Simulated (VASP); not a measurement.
Runs of VASP 6.6.1 on HfRu3. The structure is that of space group Pm-3m (No. 221), or close to it. The cells are those of the table. 

```tsv
task	level	cell	k mesh	cutoff (eV)	gap on the mesh (eV)	pressure (GPa)	relaxed volume (Å³/atom)
single point	PBEsol+D3(BJ)	a = 3.956 Å, 4 atoms	7 × 7 × 7	520	none	-16.5	-
relaxation of cell and atoms	PBEsol+D3(BJ)	relaxed from a = 3.956 Å, 4 atoms	7 × 7 × 7	600	none	0.0	14.44
single point	PBEsol+D3(BJ)	a = 3.877 Å, 4 atoms	7 × 7 × 7	520	none	-2.5	-
relaxation of the atoms	PBE	atoms relaxed from a = 4.114, b = 4.114, c = 3.956 Å, 4 atoms	6 × 6 × 6	520	none	-16.5	-
relaxation of cell and atoms	PBEsol	relaxed from a = 3.956 Å, 4 atoms	7 × 7 × 7	600	none	-0.1	(a)
```

Alike in all rows: potentials or basis VASP PAW PBE potentials, release 64 (Hf_pv, Ru_pv); no spin polarisation; smearing fermi-dirac 0.05 eV.

Estimate the missing entries.

(a) 14.81.

Caveats: spin-orbit coupling is left out, which moves the levels of the heavy elements; the PAW data sets were made with another functional, which shifts forces and pressure a little (at least some runs); three body term missing (at least some runs); the cell stands under tension (at least some runs).

A k mesh can miss the band edges, and the runs leave out spin-orbit coupling on Hf, Ru.

A gap of «none» marks levels without a gap at the run's occupations.

Wall times with 4 atoms in the input: PBEsol+D3(BJ) single point (2 runs), 23 to 33 s each; PBEsol cell relaxation, 55 s; PBE relaxation, 79 s; PBEsol+D3(BJ) cell relaxation, 2.8 min. They ran on one MPI rank of Intel Xeon 8481C or Intel Xeon Platinum 8488C (Sapphire Rapids). Launch command: `mpirun -np 1 vasp_std > vasp.out`. This isn't a like-for-like benchmark. The hosts were shared with other jobs.
